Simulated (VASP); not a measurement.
# BN (P6_3mc) in VASP: further runs

Runs on BN. Level: LDA. Tasks: single point.

All numbers are computed with VASP 6.6.1; they aren't measurements. Logs are shortened: lines on timing, memory, paths and dates and some standing lists are left out, and cuts for length are marked.

### Step 1. The cell of the first run

It takes space group P6_3mc (No. 186, hexagonal). The conventional cell has a = 2.541 Å, b = 2.541 Å, c = 4.203 Å, α = 90.00°, β = 90.00°, γ = 120.00°. Within 2.1 Å of B (site symmetry 3m) lie 4 N at 1.56 to 1.57 Å. Within 2.1 Å of N (site symmetry 3m) lie 4 B at 1.56 to 1.57 Å.

### Step 2. Single point, LDA (atoms moved along the polar distortion)

The input, INCAR:

```
PREC = Accurate
ENCUT = 600
EDIFF = 1E-6
ISMEAR = 0
SIGMA = 0.01
LREAL = F
LASPH = T
NELM = 120
ALGO = Normal
ISIF = 2
LWAVE = F
LCHARG = T
GGA = CA
LELF = T
LVHAR = T
NBANDS = 16
GGA_COMPAT = F
```

The input, KPOINTS:

```
Automatic mesh
0
Gamma
  12 12 6
```

The input, POSCAR:

```
BN
1.0
    2.5405666218      0.0000000000      0.0000000000
   -1.2702833109      2.2001952345      0.0000000000
    0.0000000000      0.0000000000      4.2026461117
B N
2 2
Direct
    0.3333333333      0.6666666667     -0.0002367517
    0.6666666667      0.3333333333      0.4997632483
    0.3333333333      0.6666666667      0.3742367517
    0.6666666667      0.3333333333      0.8742367517
```

Potentials or basis: VASP PAW LDA potentials, release 64 (B, N).

Run with:

```sh
> cat potpaw_LDA.64/B/POTCAR potpaw_LDA.64/N/POTCAR > POTCAR
> mpirun -np 1 vasp_std > vasp.out
```

OUTCAR:

```text
PREC = Accurate
   ENCUT = 600
   EDIFF = 1E-6
   ISMEAR = 0
   LREAL = F
   LASPH = T
   NELM = 120
   ISIF = 2
   GGA = CA

 ion  position               nearest neighbor table
   1  0.333  0.667  1.000-   4 1.56   4 1.56   4 1.56   3 1.57
   2  0.667  0.333  0.500-   3 1.56   3 1.56   3 1.56   4 1.57
   3  0.333  0.667  0.374-   2 1.56   2 1.56   2 1.56   1 1.57
   4  0.667  0.333  0.874-   1 1.56   1 1.56   1 1.56   2 1.57

  LATTYP: Found a hexagonal cell.
 ALAT       =     2.5405666218
 C/A-ratio  =     1.6542160617

  Lattice vectors:

 A1 = (   2.5405666218,   0.0000000000,   0.0000000000)
 A2 = (  -1.2702833109,   2.2001952345,   0.0000000000)
 A3 = (   0.0000000000,   0.0000000000,   4.2026461117)

Analysis of symmetry for initial positions (statically):
=====================================================================
 Subroutine PRICEL returns:
 Original cell was already a primitive cell.

 Routine SETGRP: Setting up the symmetry group for a
 hexagonal supercell.

 Subroutine GETGRP returns: Found 12 space group operations
 (whereof  6 operations were pure point group operations)
 out of a pool of 24 trial point group operations.

The static configuration has the point symmetry C_3v.
 The point group associated with its full space group is C_6v.

Analysis of symmetry for dynamics (positions and initial velocities):
=====================================================================
 Subroutine PRICEL returns:
 Original cell was already a primitive cell.

 Routine SETGRP: Setting up the symmetry group for a
 hexagonal supercell.

 Subroutine GETGRP returns: Found 12 space group operations
 (whereof  6 operations were pure point group operations)
 out of a pool of 24 trial point group operations.

The dynamic configuration has the point symmetry C_3v.
 The point group associated with its full space group is C_6v.

 Subroutine INISYM returns: Found 12 space group operations
 (whereof  6 operations are pure point group operations),
 and found     1 'primitive' translations

----------------------------------------------------------------------------------------

                                     Primitive cell

  volume of cell :      23.4917

[... 91 lines left out ...]
   NELM   =    120;   NELMIN=  2; NELMDL= -5     # of ELM steps
   EDIFF  = 0.1E-05   stopping-criterion for ELM
   LREAL  =      F    real-space projection
   EDIFFG = 0.1E-04   stopping-criterion for IOM
   NSW    =      0    number of steps for IOM
   IBRION =     -1    ionic relax: 0-MD 1-quasi-New 2-CG
   NFREE  =      0    steps in history (QN), initial steepest desc. (CG)
   ISIF   =      2    stress and relaxation
   ISYM   =      2    0-nonsym 1-usesym 2-fastsym
   POTIM  = 0.5000    time-step for ionic-motion
   TEBEG  =    0.0;   TEEND  =   0.0 temperature during run
   PSTRESS=    0.0 pullay stress
   NELECT =      16.0000    total number of electrons
   NUPDOWN=      -1.0000    fix difference up-down
   EMIN   =  10.00;   EMAX   =-10.00  energy-range for DOS
   EFERMI =   0.00;   METHOD = LEGACY
   ISMEAR =     0;   SIGMA  =   0.01  broadening in eV -4-tet -1-fermi 0-gaus
   EFERMI_NEDOS =   21; number of points for ismear=-14 and -15
   IALGO  =     38    algorithm
   IMIX   =      4    mixing-type and parameters
     AMIX     =   0.40;   BMIX     =  1.00
     AMIX_MAG =   1.60;   BMIX_MAG =  1.00
  volume/ion in A,a.u.               =       5.87        39.63
  Fermi-wavevector in a.u.,A,eV,Ry     =   1.440378  2.721921 28.227872  2.074690
  Thomas-Fermi vector in A             =   2.559129
   LORBIT       =      0    0 simple, 1 ext, 2 COOP (PROOUT), +10 PAW based schemes
   GGA     = CA    functional components
   LHFCALC =     F    Hartree Fock is set to
   AEXX    =    0.0000 exact exchange contribution
   IVDW    =     0    specifies the selected vdW correction
   LEPSILON=     F    determine dielectric tensor
   LRPA    =     F    only Hartree local field effects (RPA)
 non-spin polarized calculation
 Gauss-broadening in eV      SIGMA  =   0.01
  energy-cutoff  :      600.00
  volume of cell :       23.49
 maximum number of plane-waves:       801
   NGX = 11   NGY = 11   NGZ = 17

 number of electron      16.0000001 magnetization

 Free energy of the ion-electron system (eV)
  ---------------------------------------------------
  ext. energy  EPLUGINS =         0.00000000
  ---------------------------------------------------
  free energy    TOTEN  =       -38.75201810 eV

  energy without entropy =      -38.75201810  energy(sigma->0) =      -38.75201810

 E-fermi :   7.7155     XC(G=0): -13.1238

 val. band max:        7.6206075395   @ k =   0.0000   0.0000   0.0000
 cond. band min:      12.5637058710   @ k =   0.3333   0.3333   0.0000
 fundamental gap:      4.9430983315
 Fermi energy:         7.7154734829

 k-point     1 :       0.0000    0.0000    0.0000
  band No.  band energies     occupation
      1     -12.6932      2.00000
      2      -8.4494      2.00000
      3      -3.3834      2.00000
      4       5.4757      2.00000
      5       5.4757      2.00000
      6       7.3381      2.00000
[... 433 lines left out ...]
      3      -1.2411      2.00000
      4       0.2145      2.00000
      5       1.6630      2.00000
      6       3.2795      2.00000
[... 8 lines left out ...]
     15      23.5316      0.00000
     16      23.8557      0.00000

 [... further k-points ...]

------------------------ aborting loop because EDIFF is reached ----------------------------------------

  FORCE on cell =-STRESS in cart. coord.  units (eV):
  Direction    XX          YY          ZZ          XY          YZ          ZX
  --------------------------------------------------------------------------------------
  -------------------------------------------------------------------------------------
  Total       -1.0637379     -1.0637379     -1.0439364      0.0000000      0.0000000      0.0000000
  in kB      -72.5488575    -72.5488575    -71.1983639      0.0000000      0.0000000      0.0000000
  external PRESSURE =     -72.0986930 kB  Pullay stress =       0.0000000 kB

 VOLUME and BASIS-vectors are now :
 -----------------------------------------------------------------------------
  energy-cutoff  :      600.00
  volume of cell :       23.49
      direct lattice vectors                 reciprocal lattice vectors
     2.540566622  0.000000000  0.000000000     0.393612980  0.227252560  0.000000000
    -1.270283311  2.200195235  0.000000000     0.000000000  0.454505120  0.000000000
     0.000000000  0.000000000  4.202646112     0.000000000  0.000000000  0.237945326

 POSITION                                       TOTAL-FORCE (eV/Angst)
 -----------------------------------------------------------------------------------
     -0.00000      1.46680      4.20165         0.000000      0.000000     -0.006583
      1.27028      0.73340      2.10033        -0.000000      0.000000     -0.006583
     -0.00000      1.46680      1.57278         0.000000     -0.000000      0.006583
      1.27028      0.73340      3.67411        -0.000000      0.000000      0.006583
 -----------------------------------------------------------------------------------
    total drift:                                0.000000      0.000000     -0.000547

  FREE ENERGIE OF THE ION-ELECTRON SYSTEM (eV)
  ---------------------------------------------------
  free  energy   TOTEN  =       -38.7520181007 eV

  energy  without entropy=      -38.7520181007  energy(sigma->0) =      -38.75201810
```

OSZICAR:

```text
N       E                     dE             d eps       ncg     rms          rms(c)
DAV:   1     0.392945955502E+02    0.39295E+02   -0.91868E+03  2432   0.109E+03
DAV:   2    -0.387557224748E+02   -0.78050E+02   -0.73124E+02  3512   0.231E+02
DAV:   3    -0.410427728473E+02   -0.22871E+01   -0.22810E+01  2856   0.355E+01
DAV:   4    -0.410476073884E+02   -0.48345E-02   -0.48342E-02  2832   0.201E+00
DAV:   5    -0.410476200973E+02   -0.12709E-04   -0.12709E-04  2808   0.923E-02    0.924E+00
DAV:   6    -0.390285717238E+02    0.20190E+01   -0.25139E+00  2928   0.141E+01    0.421E+00
DAV:   7    -0.388167501094E+02    0.21182E+00   -0.27212E-01  3120   0.412E+00    0.256E+00
DAV:   8    -0.387535903831E+02    0.63160E-01   -0.80427E-02  2976   0.206E+00    0.258E-01
DAV:   9    -0.387520632458E+02    0.15271E-02   -0.25799E-03  2720   0.505E-01    0.140E-01
DAV:  10    -0.387520192045E+02    0.44041E-04   -0.16650E-04  3104   0.111E-01    0.168E-02
DAV:  11    -0.387520183425E+02    0.86205E-06   -0.13929E-05  2880   0.326E-02    0.115E-02
DAV:  12    -0.387520181007E+02    0.24176E-06   -0.14568E-06  1472   0.110E-02
   1 F= -.38752018E+02 E0= -.38752018E+02  d E =-.107423E-43
```

Run time: 18 s. Hardware: 1 thread of Intel Xeon 8481C, shared host; peak memory 0.14 GiB.

What came out:

```yaml
Free_energy: -38.7520 eV
Pressure: -7.2 GPa
Largest_force: 0.007 eV/Å
Band_gap_on_the_k_mesh: 4.94 eV (least direct gap 8.18 eV)
```

Forces in eV/Å, atoms in the order of the input:
```
B    0.000  0.000 -0.007
B    0.000  0.000 -0.007
N    0.000  0.000  0.007
N    0.000  0.000  0.007
```

Levels at points of the mesh, in eV from the valence-band top:
```tsv
k point	band 5	band 6	band 7	band 8	band 9	band 10	band 11	band 12
(0.00, 0.00, 0.00)	-2.14	-0.28	0.00	0.00	8.26	8.26	8.52	9.67
(0.50, 0.00, 0.00)	-6.94	-5.04	-4.49	-2.13	6.63	7.83	10.50	11.47
(0.00, 0.00, 0.50)	-1.19	-1.19	-1.19	-1.19	9.51	9.51	9.82	9.82
(0.50, 0.00, 0.50)	-3.81	-3.81	-3.60	-3.60	6.51	6.51	10.01	10.01
```

Caveat: the cell differs from its parent crystal (atoms moved along the polar distortion); the cell stands under tension. A k mesh can miss the band edges.

### Step 3. Single point, LDA (atoms moved along the polar distortion)

The input, INCAR:

```
SYSTEM = BN
  PREC = Accurate
  ENCUT = 600
  EDIFF = 1E-6
  ISMEAR = 0
  SIGMA = 0.01
  LREAL = .FALSE.
  LASPH = .TRUE.
  NELM = 120
  ALGO = Normal
  ISIF = 2
  LWAVE = .FALSE.
  LCHARG = .FALSE.
  GGA = CA
  NBANDS = 16
  GGA_COMPAT = .FALSE.
```

The input, KPOINTS:

```
regular mesh
0
G
  12 12 6
  0 0 0
```

The input, POSCAR:

```
BN
1.0
    2.5405666218      0.0000000000      0.0000000000
   -1.2702833109      2.2001952345      0.0000000000
    0.0000000000      0.0000000000      4.2026461117
B N
2 2
Direct
    0.3333333333      0.6666666667     -0.0378947007
    0.6666666667      0.3333333333      0.4621052993
    0.3333333333      0.6666666667      0.4118947007
    0.6666666667      0.3333333333      0.9118947007
```

Potentials or basis: VASP PAW LDA potentials, release 64 (B, N).

Run with:

```sh
> cat potpaw_LDA.64/B/POTCAR potpaw_LDA.64/N/POTCAR > POTCAR
> mpirun -np 1 vasp_std > vasp.out
```

Run time: 23 s. Hardware: 1 thread of Intel Xeon 8481C, shared host; peak memory 0.14 GiB.

Results (log left out):

```yaml
Free_energy: -37.4900 eV
Pressure: 11.8 GPa
Largest_force: 2.420 eV/Å
Band_gap_on_the_k_mesh: 3.68 eV (least direct gap 6.16 eV)
```

Forces on the atoms (eV/Å):
```
B    0.000  0.000  2.420
B    0.000  0.000  2.420
N    0.000  0.000 -2.420
N    0.000  0.000 -2.420
```

Stress tensor (GPa, compression positive):
```
-1.45  0.00  0.00
 0.00 -1.45  0.00
 0.00  0.00 38.34
```

Levels at points of the mesh, in eV from the valence-band top:
| k point | band 5 | band 6 | band 7 | band 8 | band 9 | band 10 | band 11 | band 12 |
| --- | --- | --- | --- | --- | --- | --- | --- | --- |
| (0.00, 0.00, 0.00) | -4.18 | -2.64 | -2.64 | 0.00 | 7.12 | 7.51 | 7.51 | 8.45 |
| (0.50, 0.00, 0.00) | -7.20 | -7.14 | -5.07 | -3.84 | 5.26 | 5.86 | 9.51 | 9.71 |
| (0.00, 0.00, 0.50) | -3.46 | -3.46 | -3.46 | -3.46 | 8.15 | 8.15 | 8.53 | 8.53 |
| (0.50, 0.00, 0.50) | -6.20 | -6.20 | -3.11 | -3.11 | 3.89 | 3.89 | 7.49 | 7.49 |

Caveat: the cell differs from its parent crystal (atoms moved along the polar distortion); the stress differs along the axes, from -1 to 38 GPa; forces of over 1 eV/Å act on the atoms, so gaps and moduli don't describe the material at rest.
